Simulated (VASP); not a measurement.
# Sn2C3 (P-4m2) in VASP: a series of runs

The runs below take Sn2C3 through single point, relaxation of cell and atoms, with PBE.

All numbers are computed with VASP 6.6.1; they aren't measurements. Logs are shortened: lines on timing, memory, paths and dates and some standing lists are left out, and cuts for length are marked.

## (1) The cell of the first run

Symmetry: P-4m2, No. 115, tetragonal system. The conventional cell has a = 3.369 Å, b = 3.369 Å, c = 5.993 Å, α = 90.00°, β = 90.00°, γ = 90.00°. Sn (site symmetry 2mm) has 7 C at 2.33 to 2.42 Å within 3.1 Å. Within 3.1 Å of C (site symmetry 2mm) lie 5 Sn at 2.35 to 2.42 Å and 6 C at 2.63 to 3.07 Å. C (site symmetry -4m2) has 4 Sn at 2.33 Å and 4 C at 2.63 Å within 3.1 Å.

The cell was generated, and may not be a known phase.

## (2) Single point, PBE

File INCAR:

```
ALGO = Normal ; EDIFF = 1E-6
ENCUT = 600 ; GGA = PE
GGA_COMPAT = F ; ISIF = 2
ISMEAR = 0 ; LASPH = T
LCHARG = T ; LELF = T
LREAL = F ; LVHAR = T
LWAVE = F ; NBANDS = 28
NELM = 120 ; PREC = Accurate
SIGMA = 0.2
```

File KPOINTS:

```
k-points
0
Gamma
  5 5 3
```

File POSCAR:

```
Sn2C3
1.0
    3.3686269417      0.0000000000      0.0000000000
    0.0000000000      3.3686269417      0.0000000000
    0.0000000000      0.0000000000      5.9932382156
Sn C
2 3
Direct
    0.5000000000      0.0000000000      0.2696217490
    0.0000000000      0.5000000000      0.7303782510
    0.0000000000      0.5000000000      0.3380947360
    0.5000000000      0.0000000000      0.6619052640
    0.5000000000      0.5000000000      0.0000000000
```

Potentials or basis: VASP PAW PBE potentials, release 64 (Sn_d, C).

Run with:

```sh
$ cat potpaw_PBE.64/Sn_d/POTCAR potpaw_PBE.64/C/POTCAR > POTCAR
$ mpirun -np 1 vasp_std > vasp.out
```

OUTCAR:

```text
EDIFF = 1E-6
   ENCUT = 600
   GGA = PE
   ISIF = 2
   ISMEAR = 0
   LASPH = T
   LREAL = F
   NELM = 120
   PREC = Accurate

 ion  position               nearest neighbor table
   1  0.500  0.000  0.270-   5 2.33   5 2.33   4 2.35   3 2.42   3 2.42   3 2.42   3 2.42   2 3.65
                             2 3.65   2 3.65   2 3.65
   2  0.000  0.500  0.730-   5 2.33   5 2.33   3 2.35   4 2.42   4 2.42   4 2.42   4 2.42   1 3.65
                             1 3.65   1 3.65   1 3.65
   3  0.000  0.500  0.338-   2 2.35   1 2.42   1 2.42   1 2.42   1 2.42
   4  0.500  0.000  0.662-   1 2.35   2 2.42   2 2.42   2 2.42   2 2.42
   5  0.500  0.500  0.000-   1 2.33   2 2.33   1 2.33   2 2.33

  LATTYP: Found a simple tetragonal cell.
 ALAT       =     3.3686269417
 C/A-ratio  =     1.7791338487

  Lattice vectors:

 A1 = (   3.3686269417,   0.0000000000,   0.0000000000)
 A2 = (   0.0000000000,   3.3686269417,   0.0000000000)
 A3 = (   0.0000000000,   0.0000000000,   5.9932382156)

Analysis of symmetry for initial positions (statically):
=====================================================================
 Subroutine PRICEL returns:
 Original cell was already a primitive cell.

 Routine SETGRP: Setting up the symmetry group for a
 simple tetragonal supercell.

 Subroutine GETGRP returns: Found  8 space group operations
 (whereof  8 operations were pure point group operations)
 out of a pool of 16 trial point group operations.

The static configuration has the point symmetry D_2d.

Analysis of symmetry for dynamics (positions and initial velocities):
=====================================================================
 Subroutine PRICEL returns:
 Original cell was already a primitive cell.

 Routine SETGRP: Setting up the symmetry group for a
 simple tetragonal supercell.

 Subroutine GETGRP returns: Found  8 space group operations
 (whereof  8 operations were pure point group operations)
 out of a pool of 16 trial point group operations.

The dynamic configuration has the point symmetry D_2d.

 Subroutine INISYM returns: Found  8 space group operations
 (whereof  8 operations are pure point group operations),
 and found     1 'primitive' translations

----------------------------------------------------------------------------------------

                                     Primitive cell

  volume of cell :      68.0092

  direct lattice vectors                    reciprocal lattice vectors
     3.368626942  0.000000000  0.000000000     0.296856855  0.000000000  0.000000000
     0.000000000  3.368626942  0.000000000     0.000000000  0.296856855  0.000000000
     0.000000000  0.000000000  5.993238216     0.000000000  0.000000000  0.166854706

  length of vectors
     3.368626942  3.368626942  5.993238216     0.296856855  0.296856855  0.166854706

  position of ions in fractional coordinates (direct lattice)
     0.500000000  0.000000000  0.269621749
     0.000000000  0.500000000  0.730378251
     0.000000000  0.500000000  0.338094736
     0.500000000  0.000000000  0.661905264
     0.500000000  0.500000000  0.000000000

  ion indices of the primitive-cell ions
   primitive index   ion index
                 1           1
                 2           2
                 3           3
                 4           4
                 5           5

----------------------------------------------------------------------------------------

 KPOINTS: k-points

Automatic generation of k-mesh.
 Grid dimensions read from file:
 generate k-points for:    5    5    3

 Generating k-lattice:

  Cartesian coordinates                     Fractional coordinates (reciprocal lattice)
     0.059371371  0.000000000  0.000000000     0.200000000  0.000000000  0.000000000
     0.000000000  0.059371371  0.000000000     0.000000000  0.200000000  0.000000000
     0.000000000  0.000000000  0.055618235     0.000000000  0.000000000  0.333333333

  Length of vectors
     0.059371371  0.059371371  0.055618235

  Shift w.r.t. Gamma in fractional coordinates (k-lattice)
     0.000000000  0.000000000  0.000000000

 Subroutine IBZKPT returns following result:
 ===========================================

 Found     12 irreducible k-points:

 Following reciprocal coordinates:
            Coordinates               Weight
  0.000000  0.000000  0.000000      1.000000
  0.200000  0.000000  0.000000      4.000000
  0.400000  0.000000  0.000000      4.000000
  0.200000  0.200000  0.000000      4.000000
  0.400000  0.200000  0.000000      8.000000
  0.400000  0.400000  0.000000      4.000000
  0.000000  0.000000  0.333333      2.000000
  0.200000  0.000000  0.333333      8.000000
  0.400000  0.000000  0.333333      8.000000
  0.200000  0.200000  0.333333      8.000000
  0.400000  0.200000  0.333333     16.000000
  0.400000  0.400000  0.333333      8.000000
   k-points           NKPTS =     12   k-points in BZ     NKDIM =     12   number of bands    NBANDS=     28
   number of dos      NEDOS =    301   number of ions     NIONS =      5
   total plane-waves  NPLWV =  37632
   dimension x,y,z NGX =    28 NGY =   28 NGZ =   48
   dimension x,y,z NGXF=    56 NGYF=   56 NGZF=   96
   ions per type =               2   3
   NGX,Y,Z   is equivalent  to a cutoff of  13.82, 13.82, 13.31 a.u.
   NGXF,Y,Z  is equivalent  to a cutoff of  27.64, 27.64, 26.63 a.u.
 SYSTEM =  unknown system
   PREC   = accura    normal or accurate (medium, high low for compatibility)
   ISTART =      0    job   : 0-new  1-cont  2-samecut
   ICHARG =      2    charge: 1-file 2-atom 10-const
   ISPIN  =      1    spin polarized calculation?
   LNONCOLLINEAR =      F non collinear calculations
   LSORBIT =      F    spin-orbit coupling
   LASPH  =      T    aspherical Exc in radial PAW
   ENCUT  =  600.0 eV  44.10 Ry    6.64 a.u.   6.73  6.73 11.97*2*pi/ulx,y,z
   NELM   =    120;   NELMIN=  2; NELMDL= -5     # of ELM steps
   EDIFF  = 0.1E-05   stopping-criterion for ELM
   LREAL  =      F    real-space projection
[... 7 lines left out ...]
   TEBEG  =    0.0;   TEEND  =   0.0 temperature during run
   PSTRESS=    0.0 pullay stress
   NELECT =      40.0000    total number of electrons
   NUPDOWN=      -1.0000    fix difference up-down
   EMIN   =  10.00;   EMAX   =-10.00  energy-range for DOS
   EFERMI =   0.00;   METHOD = LEGACY
   ISMEAR =     0;   SIGMA  =   0.20  broadening in eV -4-tet -1-fermi 0-gaus
   EFERMI_NEDOS =   21; number of points for ismear=-14 and -15
   IALGO  =     38    algorithm
   IMIX   =      4    mixing-type and parameters
     AMIX     =   0.40;   BMIX     =  1.00
     AMIX_MAG =   1.60;   BMIX_MAG =  1.00
  volume/ion in A,a.u.               =      13.60        91.79
  Fermi-wavevector in a.u.,A,eV,Ry     =   1.371637  2.592017 25.597820  1.881387
  Thomas-Fermi vector in A             =   2.497316
   LORBIT       =      0    0 simple, 1 ext, 2 COOP (PROOUT), +10 PAW based schemes
   GGA     = PE    functional components
   LHFCALC =     F    Hartree Fock is set to
   AEXX    =    0.0000 exact exchange contribution
   IVDW    =     0    specifies the selected vdW correction
   LEPSILON=     F    determine dielectric tensor
   LRPA    =     F    only Hartree local field effects (RPA)
 non-spin polarized calculation
 Gauss-broadening in eV      SIGMA  =   0.20
  energy-cutoff  :      600.00
  volume of cell :       68.01
 maximum number of plane-waves:      2284
 NGX is ok and might be reduce to    28
   NGX = 13   NGY = 13   NGZ = 23

 number of electron      40.0000012 magnetization

 Free energy of the ion-electron system (eV)
  ---------------------------------------------------
  ext. energy  EPLUGINS =         0.00000000
  ---------------------------------------------------
  free energy    TOTEN  =       -25.00276404 eV

  energy without entropy =      -24.94502454  energy(sigma->0) =      -24.97389429

 E-fermi :   8.4409     XC(G=0): -11.4709

 val. band max:        8.2828095155   @ k =   0.4000   0.0000   0.3333
 cond. band min:       8.4544585696   @ k =   0.2000   0.2000   0.0000
 fundamental gap:      0.1716490541
 Fermi energy:         8.4409453349

 k-point     1 :       0.0000    0.0000    0.0000
  band No.  band energies     occupation
      1     -12.8986      2.00000
      2     -12.8750      2.00000
      3     -12.8285      2.00000
      4     -12.7678      2.00000
      5     -12.7337      2.00000
      6     -12.7337      2.00000
[... 20 lines left out ...]
     27      16.0963      0.00000
     28      17.5763      0.00000

 k-point     2 :       0.2000    0.0000    0.0000
  band No.  band energies     occupation
      1     -12.8722      2.00000
      2     -12.8370      2.00000
      3     -12.7978      2.00000
      4     -12.7511      2.00000
      5     -12.7413      2.00000
      6     -12.7301      2.00000
[... 20 lines left out ...]
     27      16.0675      0.00000
     28      16.1325      0.00000

 k-point     3 :       0.4000    0.0000    0.0000
  band No.  band energies     occupation
      1     -12.8490      2.00000
      2     -12.8040      2.00000
      3     -12.7810      2.00000
      4     -12.7612      2.00000
      5     -12.7586      2.00000
      6     -12.7568      2.00000
[... 20 lines left out ...]
     27      14.8747      0.00000
     28      15.7422      0.00000

 k-point     4 :       0.2000    0.2000    0.0000
  band No.  band energies     occupation
      1     -12.8200      2.00000
      2     -12.8179      2.00000
      3     -12.7703      2.00000
      4     -12.7639      2.00000
      5     -12.7563      2.00000
      6     -12.7346      2.00000
[... 206 lines left out ...]
     27      15.3657      0.00000
     28      16.9142      0.00000

 k-point    11 :       0.4000    0.2000    0.3333
  band No.  band energies     occupation
      1     -12.8245      2.00000
      2     -12.8097      2.00000
      3     -12.7888      2.00000
      4     -12.7815      2.00000
      5     -12.7626      2.00000
      6     -12.7422      2.00000
[... 20 lines left out ...]
     27      15.9015      0.00000
     28      16.8191      0.00000

 k-point    12 :       0.4000    0.4000    0.3333
  band No.  band energies     occupation
      1     -12.8738      2.00000
      2     -12.8708      2.00000
      3     -12.7997      2.00000
      4     -12.7773      2.00000
      5     -12.7417      2.00000
      6     -12.7175      2.00000
[... 20 lines left out ...]
     27      17.9265      0.00000
     28      18.2824      0.00000

------------------------ aborting loop because EDIFF is reached ----------------------------------------

  FORCE on cell =-STRESS in cart. coord.  units (eV):
  Direction    XX          YY          ZZ          XY          YZ          ZX
  --------------------------------------------------------------------------------------
  -------------------------------------------------------------------------------------
  Total       -0.0545725     -0.0545725     -0.0873711      0.0000000      0.0000000      0.0000000
  in kB       -1.2856325     -1.2856325     -2.0583103      0.0000000      0.0000000      0.0000000
  external PRESSURE =      -1.5431918 kB  Pullay stress =       0.0000000 kB

 VOLUME and BASIS-vectors are now :
 -----------------------------------------------------------------------------
  energy-cutoff  :      600.00
  volume of cell :       68.01
      direct lattice vectors                 reciprocal lattice vectors
     3.368626942  0.000000000  0.000000000     0.296856855  0.000000000  0.000000000
     0.000000000  3.368626942  0.000000000     0.000000000  0.296856855  0.000000000
     0.000000000  0.000000000  5.993238216     0.000000000  0.000000000  0.166854706

 POSITION                                       TOTAL-FORCE (eV/Angst)
 -----------------------------------------------------------------------------------
      1.68431      0.00000      1.61591         0.000000      0.000000     -0.001004
      0.00000      1.68431      4.37733        -0.000000      0.000000      0.001004
      0.00000      1.68431      2.02628        -0.000000      0.000000     -0.009473
      1.68431      0.00000      3.96696        -0.000000     -0.000000      0.009473
      1.68431      1.68431      0.00000        -0.000000     -0.000000      0.000000
 -----------------------------------------------------------------------------------
    total drift:                                0.000000      0.000000      0.000000

  FREE ENERGIE OF THE ION-ELECTRON SYSTEM (eV)
  ---------------------------------------------------
  free  energy   TOTEN  =       -25.0027640378 eV

  energy  without entropy=      -24.9450245404  energy(sigma->0) =      -24.97389429
```

Run time: 36 s. Hardware: 1 thread of Intel Xeon 8481C, shared host; peak memory 0.19 GiB.

Results:

```
Free energy            : -25.0028 eV
Pressure               : -0.2 GPa
Largest force          : 0.009 eV/Å
Band gap on the k mesh : zero (bands 20 and 21 overlap by 2.04 eV)
```

Forces on the atoms (eV/Å):
```
Sn   0.000  0.000 -0.001
Sn   0.000  0.000  0.001
C    0.000  0.000 -0.009
C    0.000  0.000  0.009
C    0.000  0.000  0.000
```

Stress tensor (GPa, compression positive):
```
-0.13  0.00  0.00
 0.00 -0.13  0.00
 0.00  0.00 -0.21
```

Caveat: the k points lie up to 0.37 Å⁻¹ apart, too coarse for converged energies and pressures of a metal; spin-orbit coupling is left out, which moves the levels of the heavy elements.

## (3) Single point, PBE

This run uses another cell than the first one, of 13.54 Å³/atom.

File INCAR:

```
  PREC = Accurate
  ENCUT = 600
  EDIFF = 1E-6
  ISMEAR = 0
  SIGMA = 0.2
  LREAL = False
  LASPH = True
  NELM = 120
  ALGO = Normal
  ISIF = 2
  LWAVE = False
  LCHARG = False
  GGA = PE
  NBANDS = 28
  GGA_COMPAT = False
```

File KPOINTS:

```
Automatic mesh
0
Gamma
  5 5 3
```

File POSCAR:

```
Sn2C3
1.0
    3.3613754572      0.0000000000      0.0000000000
    0.0000000000      3.3613754572      0.0000000000
    0.0000000000      0.0000000000      5.9932662277
Sn C
2 3
Direct
    0.5000000000      0.0000000000      0.2708413561
    0.0000000000      0.5000000000      0.7291586439
    0.0000000000      0.0000000000      0.0000000000
    0.5000000000      0.0000000000      0.6641385595
    0.0000000000      0.5000000000      0.3358614405
```

Potentials or basis: VASP PAW PBE potentials, release 64 (Sn_d, C).

Run with:

```sh
$ cat potpaw_PBE.64/Sn_d/POTCAR potpaw_PBE.64/C/POTCAR > POTCAR
$ mpirun -np 1 vasp_std > vasp.out
```

Run time: 26 s. Hardware: 1 thread of Intel Xeon 8481C, shared host; peak memory 0.2 GiB.

It converged, with:

```
Free energy            : -25.0014 eV
Pressure               : 0.3 GPa
Largest force          : 0.044 eV/Å
Band gap on the k mesh : zero (bands 20 and 21 overlap by 2.11 eV)
```

Forces on the atoms (eV/Å):
```
Sn   0.000  0.000 -0.035
Sn   0.000  0.000  0.035
C    0.000  0.000  0.000
C    0.000  0.000 -0.044
C    0.000  0.000  0.044
```

Stress tensor (GPa, compression positive):
```
 0.51  0.00  0.00
 0.00  0.51  0.00
 0.00  0.00 -0.04
```

Levels at points of the mesh, in eV from the Fermi level:
```tsv
k point	band 17	band 18	band 19	band 20	band 21	band 22	band 23	band 24
(0.00, 0.00, 0.00)	-1.64	-0.75	-0.75	0.45	0.63	0.63	1.15	1.98
```

Caveat: the k points lie up to 0.37 Å⁻¹ apart, too coarse for converged energies and pressures of a metal; spin-orbit coupling is left out, which moves the levels of the heavy elements.

## (4) Relaxation of cell and atoms, PBE

This run uses another cell than the first one, of 16.28 Å³/atom.

File INCAR:

```
SYSTEM = Sn2C3
PREC = Accurate
ENCUT = 600
EDIFF = 1E-7
ISMEAR = 0
SIGMA = 0.2
LREAL = .False.
LASPH = .True.
NELM = 120
ALGO = Normal
ISIF = 3
LWAVE = .False.
LCHARG = .False.
GGA = PE
IBRION = 2
NSW = 36
EDIFFG = -0.08
GGA_COMPAT = .False.
NELMIN = 4
```

File KPOINTS:

```
regular mesh
0
Gamma
  5 5 3
  0 0 0
```

File POSCAR:

```
Sn2C3
1.0
    3.5286037500      0.0000000000      0.0000000000
    0.0000000000      3.5286037500      0.0000000000
    0.0000000000      0.0000000000      6.5387477500
Sn C
2 3
Direct
    0.5000000000      0.0000000000      0.2560060200
    0.0000000000      0.5000000000      0.7439939800
    0.0000000000      0.0000000000      0.0000000000
    0.5000000000      0.0000000000      0.6316150300
    0.0000000000      0.5000000000      0.3683849700
```

Run with:

```sh
$ cat potpaw_PBE.64/Sn_d/POTCAR potpaw_PBE.64/C/POTCAR > POTCAR
$ mpirun -np 1 vasp_std > vasp.out
```

Wall time 9.7 min (1 thread of Intel Xeon 8481C, shared host); peak memory 0.21 GiB.

Results (log left out):

```
Free energy                           : -25.0101 eV
Relaxed volume                        : 13.62 Å³/atom
Relaxed cell                          : a = 3.377 Å, b = 3.377 Å, c = 5.969 Å, α = 90.00°, β = 90.00°, γ = 90.00°
Space group after relaxing (to 0.1 Å) : P-4m2 (No. 115)
Energy gained by relaxing             : 158.3 meV/atom
Ionic steps                           : 12
Pressure after relaxing               : -0.3 GPa
Largest force after relaxing          : 0.038 eV/Å
Band gap on the k mesh                : zero (bands 20 and 21 overlap by 2.09 eV)
```

Forces on the atoms (eV/Å):
```
Sn   0.000  0.000  0.026
Sn   0.000  0.000 -0.026
C    0.000  0.000  0.000
C    0.000  0.000 -0.038
C    0.000  0.000  0.038
```

Stress tensor (GPa, compression positive):
```
-0.55  0.00  0.00
 0.00 -0.55  0.00
 0.00  0.00  0.12
```

The path:
```csv
step,energy change (eV),largest force (eV/Å),pressure (GPa),volume (Å³)
1,0.0000,0.3429,-13.70,81.41
2,-0.6423,0.6274,5.66,66.07
3,-0.6878,0.4502,0.19,68.66
4,-0.6876,0.4359,-0.26,68.91
5,-0.7056,0.3641,-0.29,68.82
6,-0.7406,0.3656,-0.29,68.55
7,-0.7180,0.8038,0.18,67.99
8,-0.7481,0.5011,-0.22,68.38
9,-0.7643,0.3946,-0.09,68.21
10,-0.7884,0.0742,0.47,67.68
11,-0.7885,0.0490,0.54,67.63
12,-0.7913,0.0380,-0.32,68.08
```

Final structure:
```
Sn C
1.0
     3.37720    0.00000    0.00000
     0.00000    3.37720    0.00000
     0.00000    0.00000    5.96871
Sn C
2 3
Direct
  0.50000 0.00000 0.26973
  0.00000 0.50000 0.73027
  0.00000 0.00000 0.00000
  0.50000 0.00000 0.66370
  0.00000 0.50000 0.33630
```

Levels at points of the mesh, in eV from the Fermi level:
```
           k point  band 16  band 17  band 18  band 19  band 20  band 21  band 22  band 23  band 24
(0.00, 0.00, 0.00)    -3.06    -1.62    -0.72    -0.72     0.43     0.60     0.60     1.05     1.95
```

Caveat: the volume moved by over 15 % at a fixed basis, so the end points are rough; spin-orbit coupling is left out, which moves the levels of the heavy elements; the relaxation stopped at a loose force limit of 0.08 eV/Å, so its end isn't a converged minimum.

## (5) Overview

| task | cell | gap on the mesh (eV) | pressure (GPa) | largest force (eV/Å) |
| --- | --- | --- | --- | --- |
| single point | a = 3.369, b = 3.369, c = 5.993 Å, 5 atoms, atomic positions A | none | -0.2 | 0.01 |
| single point | a = 3.361, b = 3.361, c = 5.993 Å, 5 atoms, atomic positions B | none | 0.3 | 0.04 |
| relaxation of cell and atoms | relaxed from a = 3.529, b = 3.529, c = 6.539 Å, 5 atoms, atomic positions C | none | -0.3 | 0.04 |

Alike in all rows: level PBE; potentials or basis VASP PAW PBE potentials, release 64 (Sn_d, C); no spin polarisation; k mesh 5 × 5 × 3; cutoff (eV) 600; smearing gaussian 0.2 eV.

Caveats: some runs use coarse meshes; spin-orbit coupling is left out, which moves the levels of the heavy elements; the volume moved by over 15 % at a fixed basis, so the end points are rough (at least some runs); the relaxation stopped at a loose force limit of 0.08 eV/Å, so its end isn't a converged minimum (at least some runs).

Total energies depend on the potentials used, so only differences within one code and one set of settings carry meaning.

The gap in the log of VASP goes by the Fermi energy; the results here count the filled bands.